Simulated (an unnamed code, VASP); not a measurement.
# ScGa3P2: VASP beside the unnamed code

INCAR

```
  PREC = Accurate
  ENCUT = 520
  EDIFF = 1E-6
  ISMEAR = 0
  SIGMA = 0.1
  LREAL = F
  LASPH = T
  NELM = 150
  ALGO = Normal
  ISIF = 2
  LWAVE = F
  LCHARG = F
  ISPIN = 2
  MAGMOM = 1 0 0 0 0 0
  LORBIT = 11
  LMAXMIX = 4
  GGA = PE
  NBANDS = 43
```

Contents of KPOINTS:

```
regular mesh
0
Gamma
  6 6 4
```

POSCAR

```
ScGa3P2
1.0
    5.1556668955      0.0000000000      0.0000000000
   -2.5778334478      4.4649385050      0.0000000000
    0.0000000000      0.0000000000      4.7419330550
Sc Ga P
1 3 2
Direct
    0.0000000000      0.0000000000      0.0000000000
    0.5000000000      0.0000000000      0.5000000000
    0.0000000000      0.5000000000      0.5000000000
    0.5000000000      0.5000000000      0.5000000000
    0.6666666667      0.3333333333      0.0000000000
    0.3333333333      0.6666666667      0.0000000000
```

Input for the unnamed code:

```yaml
crystal:
  lattice:
    - [5.1556668955, 0.0, 0.0]
    - [-2.5778334478, 4.464938505, 0.0]
    - [0.0, 0.0, 4.741933055]
  atoms:
    - { symbol: Sc, position: [0.0, 0.0, 0.0], spin: 1.0 }
    - { symbol: Ga, position: [0.5, 0.0, 0.5] }
    - { symbol: Ga, position: [0.0, 0.5, 0.5] }
    - { symbol: Ga, position: [0.5, 0.5, 0.5] }
    - { symbol: P, position: [0.6666666667, 0.3333333333, 0.0] }
    - { symbol: P, position: [0.3333333333, 0.6666666667, 0.0] }
basis:
  ecutwfc: 420
kpoints:
  mp_grid: { grid: [6, 6, 4] }
hamiltonian:
  xc: pbe
scf:
  occupations: { method: gaussian, width: 0.1 }
  lower_state_search: "off"
output:
  forces: true
  stress: true
  eigenvalues: true
  populations: true
magnetization:
  spin_polarized: true
```

Change from the starting cell: species swapped into the NdB2Rh3 type (P6/mmm, No. 191).

Alike in both runs: task single point; functional PBE; k mesh 6 × 6 × 4; occupations gaussian, width 0.1 eV; collinear spin.

|  | VASP | unnamed code |
| --- | --- | --- |
| version | VASP 6.6.1 | unnamed code |
| potentials or method | VASP PAW PBE potentials, release 64 (Sc_sv, Ga_d, P) | scalar-relativistic, plane waves, PAW |
| plane-wave cutoff (eV) | 520 | 420 |
| valence electrons in the cell | 60 | 60 |

The unnamed code gave:

| Property | Result |
| --- | --- |
| gap on the k mesh at the Fermi level (eV) | none |
| pressure (GPa) | 0.0 |
| traceless stress, the component that is largest in VASP (GPa) | 0.18 |
| net moment per atom (μB) | 0.00 |

Task: Estimate VASP's values.

Result: gap on the k mesh at the Fermi level (eV): none; pressure (GPa): 0.2; traceless stress, the component that is largest in VASP (GPa): 0.11; net moment per atom (μB): 0.00.

A gap of «none» marks a metal or a gap that the smearing closes. With one functional, cell and mesh, what is left measures potentials, basis and numerics. The unnamed code's warnings: seeded moment not kept.

Time and hardware:

|  | VASP | unnamed code |
| --- | --- | --- |
| wall time | not given | 7.5 s |
| run on | 1 core | 1 thread |
| processor | Intel Xeon Platinum 8259CL (Skylake/Cascade Lake) | AMD EPYC 9R45 (Zen 5) |
| launch command | `mpirun -np 1 vasp_std > vasp.out` | `dft run input.yaml --threads 1 --pin off --max-ram 2560MiB --backend cpu --events-out ev --progress --plain --runs-dir out` |

Each time is that of a single run on a shared host, so it is rough. A time includes anything else that the run computed. The unnamed code was a development build. These times show the scale of the cost.
